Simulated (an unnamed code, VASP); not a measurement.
**GaSb in VASP and in the unnamed code**

The input INCAR:

```
SYSTEM = GaSb
PREC = Accurate
ENCUT = 520
EDIFF = 1E-6
ISMEAR = 0
SIGMA = 0.15
LREAL = .False.
LASPH = .True.
NELM = 60
ALGO = Normal
ISIF = 2
LWAVE = .False.
LCHARG = .False.
GGA = PS
NBANDS = 16
```

File KPOINTS:

```
Automatic mesh
0
Gamma
  18 18 18
  0 0 0
```

File POSCAR:

```
GaSb
1.0
    0.0000000000      3.1320044496      2.9792237448
    3.1320044496      0.0000000000      2.9792237448
    3.1320044496      3.1320044496      0.0000000000
Ga Sb
1 1
Direct
    0.0000000000      0.0000000000      0.0000000000
    0.7500000000      0.7500000000      0.7500000000
```

Input for the unnamed code:

```yaml
crystal:
  lattice:
    - [0.0, 3.1320044496, 2.9792237448]
    - [3.1320044496, 0.0, 2.9792237448]
    - [3.1320044496, 3.1320044496, 0.0]
  atoms:
    - { symbol: Ga, position: [0.0, 0.0, 0.0] }
    - { symbol: Sb, position: [0.75, 0.75, 0.75] }
basis:
  ecutwfc: 420
kpoints:
  mp_grid: { grid: [18, 18, 18] }
hamiltonian:
  xc: pbesol
scf:
  occupations: { method: gaussian, width: 0.15 }
output:
  forces: true
  stress: true
  eigenvalues: true
  write_density: true
  write_potential: true
  elf: true
  volumetric_format: npy
```

Change from the starting cell: strain +0.025 along x and y, -0.025 along z, atoms carried along.

Alike in both runs: task single point; functional PBEsol; k mesh 18 × 18 × 18; occupations gaussian, width 0.15 eV; no spin polarisation.

```csv
,VASP,unnamed code
version,VASP 6.6.1,unnamed code
potentials or method,"VASP PAW PBE potentials, release 64 (Ga_d, Sb)","scalar-relativistic, plane waves, PAW"
plane-wave cutoff (eV),520,420
valence electrons in the cell,18,28
```

|  | VASP | unnamed code | unnamed code less VASP |
| --- | --- | --- | --- |
| gap on the k mesh at the Fermi level (eV) | 0.14 | 0.14 | 0.000 |
| least direct gap on the mesh (eV) | 0.26 | 0.26 | 0.000 |
| pressure (GPa) | -1.1 | -1.2 | -0.09 |
| traceless stress, the component that is largest in VASP (GPa) | 1.32 | 1.32 | +0.002 |

VASP's potentials were made for PBE, not for PBEsol. VASP's potentials hold 18 valence electrons a cell and the unnamed code's 28, so a difference there can come from the potentials and not from the codes.

Spin-orbit coupling is off throughout.

Run times:

|  | VASP | unnamed code |
| --- | --- | --- |
| wall time | not given | 14 s |
| run on | 1 core | 2 threads |
| processor | Intel Xeon 8259CL | Intel Xeon 6975P-C (Granite Rapids) |
| launch command | `mpirun -np 1 vasp_std > vasp.out` | `dft run input.yaml --threads 2 --pin off --max-ram 5120MiB --backend cpu --events-out ev --progress --plain --runs-dir out` |

Each time is that of a single run on a host shared with other jobs, which can slow it. A time includes anything else that the run computed. The unnamed code was a development build. These times show the scale of the cost.
